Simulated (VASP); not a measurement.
Here is a VASP 6.6.1 calculation.

The input INCAR:

```
  PREC = Accurate
  ENCUT = 500
  EDIFF = 1E-6
  ISMEAR = 0
  SIGMA = 0.2
  LREAL = False
  LASPH = True
  NELM = 120
  ALGO = Normal
  ISIF = 2
  LWAVE = False
  LCHARG = False
  GGA = PE
  NBANDS = 45
  GGA_COMPAT = False
```

KPOINTS

```
Automatic mesh
0
Gamma
  3 3 3
```

POSCAR

```
Ga4BAs3
1.0
   -4.7095806822      4.7095806822      2.5349739605
    4.7095806822     -4.7095806822      2.5349739605
    4.7095806822      4.7095806822     -2.5349739605
Ga B As
4 1 3
Direct
    0.0000000000      0.2294381549      0.2294381549
    0.0000000000      0.7705618451      0.7705618451
    0.2294381549      0.0000000000      0.2294381549
    0.7705618451      0.0000000000      0.7705618451
    0.0000000000      0.0000000000      0.0000000000
    0.5000000000      0.0000000000      0.5000000000
    0.0000000000      0.5000000000      0.5000000000
    0.5000000000      0.5000000000      0.0000000000
```

Potentials or basis: VASP PAW PBE potentials, release 64 (Ga_d, B, As).

The run is started by

```sh
$ cat potpaw_PBE.64/Ga_d/POTCAR potpaw_PBE.64/B/POTCAR potpaw_PBE.64/As/POTCAR > POTCAR
$ mpirun -np 1 vasp_std > vasp.out
```

(1) Predict the largest force.

(2) Predict the band gap on the k mesh.

Results:

(1) 0.032 eV/Å.

(2) zero (bands 35 and 36 overlap by 0.71 eV).

Caveat: the k points lie up to 0.47 Å⁻¹ apart, too coarse for converged energies and pressures of a metal; semilocal functionals underestimate gaps, and a narrow one can read as zero.

Timing: the PBE single point behind this (8 atoms in its input) took 3.9 min (wall time) on one MPI rank of Intel Xeon 8481C. The host was shared with other jobs, which can slow a run.
